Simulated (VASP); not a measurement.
CsCl, 2 atoms in the cell. Symmetry: Cm, No. 8, monoclinic system. The conventional cell has a = 5.815 Å, b = 5.718 Å, c = 4.019 Å, α = 90.00°, β = 91.64°, γ = 90.00°. Cs (site symmetry m) has 8 Cl at 3.42 to 3.65 Å and 6 Cs at 4.02 to 4.08 Å within 4.5 Å. Within 4.5 Å of Cl (site symmetry m) lie 8 Cs at 3.42 to 3.65 Å and 6 Cl at 4.02 to 4.08 Å.  This cell differs from its parent crystal: strained and its atoms moved.

```yaml
Program: VASP 6.6.1
Task: single point
Functional: PBE
Potentials_or_basis: VASP PAW PBE potentials, release 64 (Cs_sv, Cl)
Cutoff: 520 eV
k_mesh: 6 × 6 × 6
Occupations: gaussian, width 0.02 eV
Spin: no spin polarisation
Dipole_correction: no
Further_INCAR_settings: ALGO = Normal; EDIFF = 1e-06; NBANDS = 15
```

Potentials or basis: VASP PAW PBE potentials, release 64 (Cs_sv, Cl).

Command:

```sh
$ cat potpaw_PBE.64/Cs_sv/POTCAR potpaw_PBE.64/Cl/POTCAR > POTCAR
$ mpirun -np 1 vasp_std > vasp.out
```

Hardware: 1 thread of Intel(R) Xeon(R) Platinum 8375C CPU @ 2.90GHz (Ice Lake), with other jobs on the host.

Task: How long does it take, and how much memory?

Result: It took 42 s on 1 thread of Intel(R) Xeon(R) Platinum 8375C CPU @ 2.90GHz (Ice Lake) (shared host), peak memory 0.2 GiB. Counts: scf iterations 12, k points 68.
